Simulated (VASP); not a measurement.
Set up this calculation in VASP 6.6.1, as the native input.

| Item | Value |
| --- | --- |
| Task | relaxation of the atoms |
| Functional | PBE |
| Potentials or basis | VASP PAW PBE potentials, release 64 (W_sv, N) |
| Cutoff | 520 eV |
| k mesh | 8 × 8 × 1 |
| Occupations | gaussian, width 0.1 eV |
| Spin | no spin polarisation |
| Dipole correction | yes |
| Atoms held fixed (from 0) | [0, 1, 2, 3] |
| Further INCAR settings | ALGO = Normal; EDIFF = 1e-06; IBRION = 2; EDIFFG = -0.025; NSW = 36 |
| Atoms held along some axes (from 0) | atom 4 along a and b |

The structure of W4N lies in POSCAR:

```
W4N
1.0
    3.1836991688      0.0000000000      0.0000000000
    0.0000000000      3.1836991688      0.0000000000
    0.0000000000      0.0000000000     20.1425775749
W N
4 1
Selective dynamics
Direct
    0.5000000000      0.5000000000      0.1985843165  F F F
    0.0000000000      0.0000000000      0.2776134069  F F F
    0.5000000000      0.5000000000      0.3599451800  F F F
    0.0000000000      0.0000000000      0.4290700901  F F F
    0.3750000000      0.5000000000      0.4648152671  F F T
```

These files were run (other wordings do the same):

INCAR

```
PREC = Accurate
ENCUT = 520
EDIFF = 1E-6
ISMEAR = 0
SIGMA = 0.1
LREAL = F
LASPH = T
NELM = 60
ALGO = Normal
ISIF = 2
LWAVE = F
LCHARG = F
LDIPOL = T
IDIPOL = 3
DIPOL = 0.5 0.5 0.346
GGA = PE
IBRION = 2
NSW = 36
EDIFFG = -0.025
```

KPOINTS

```
Automatic mesh
0
Gamma
  8 8 1
```

Potentials or basis: VASP PAW PBE potentials, release 64 (W_sv, N).

Run with:

```bash
$ cat potpaw_PBE.64/W_sv/POTCAR potpaw_PBE.64/N/POTCAR > POTCAR
$ mpirun -np 1 vasp_std > vasp.out
```

Results of the run:

```json
{
 "Energy gained by relaxing": "1.2 meV/atom",
 "Ionic steps": "3",
 "Band gap on the k mesh": "zero (an odd number of electrons rules out a gap without spin polarisation)"
}
```

Caveat: spin-orbit coupling is left out, which moves the levels of the heavy elements.

Run time: 4.2 min on 1 thread of Intel(R) Xeon(R) 6975P-C (Granite Rapids) (shared host), peak memory 0.37 GiB.
